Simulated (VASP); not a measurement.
## SnO: single point with PBEsol

SnO:

```
Sn O
1.0
     3.80462    0.00000    0.00000
     0.00000    3.80462    0.00000
     0.00000    0.00000    4.74993
Sn O
2 2
Direct
  0.00000 0.50000 0.24253
  0.50000 0.00000 0.75747
  0.00000 0.00000 0.00000
  0.50000 0.50000 0.00000
```

```yaml
Program: VASP 6.6.1
Task: single point
Functional: PBEsol
Potentials_or_basis: VASP PAW PBE potentials, release 64 (Sn_d, O)
Cutoff: 520 eV
k_mesh: 12 × 12 × 10
Occupations: gaussian, width 0.15 eV
Spin: no spin polarisation
```

| Property | Result |
| --- | --- |
| Pressure | 0.3 GPa |
| Largest force | 0.097 eV/Å |
| Band gap on the k mesh | zero (bands 20 and 21 overlap by 0.10 eV) |

Forces on the atoms (eV/Å):
```
Sn   0.000  0.000  0.097
Sn   0.000  0.000 -0.097
O    0.000  0.000  0.000
O    0.000  0.000  0.000
```

Levels at points of the mesh, in eV from the Fermi level:
| k point | band 17 | band 18 | band 19 | band 20 | band 21 | band 22 | band 23 | band 24 |
| --- | --- | --- | --- | --- | --- | --- | --- | --- |
| (0.00, 0.00, 0.00) | -3.58 | -3.28 | -3.28 | -0.09 | 2.04 | 4.43 | 4.48 | 4.48 |
| (0.50, 0.00, 0.00) | -4.98 | -4.98 | -2.86 | -2.86 | 3.17 | 3.17 | 5.76 | 5.76 |
| (0.50, 0.50, 0.00) | -2.61 | -2.61 | -1.97 | -1.97 | -0.17 | -0.17 | 4.33 | 4.33 |
| (0.00, 0.00, 0.50) | -3.30 | -3.30 | -3.08 | -2.29 | 1.50 | 2.70 | 2.70 | 3.48 |
| (0.50, 0.00, 0.50) | -4.94 | -4.94 | -1.82 | -1.82 | 2.56 | 2.56 | 5.22 | 5.22 |
| (0.50, 0.50, 0.50) | -2.87 | -2.87 | -2.61 | -2.61 | 2.20 | 2.20 | 4.07 | 4.07 |

It took 7.4 min on 1 thread of Oxide Virtual Turin-like Processor, with other jobs on the host, peak memory 0.33 GiB.

Caveat: semilocal functionals underestimate gaps, and a narrow one can read as zero; the PAW data sets were made with another functional, which shifts forces and pressure a little; spin-orbit coupling is left out, which moves the levels of the heavy elements.
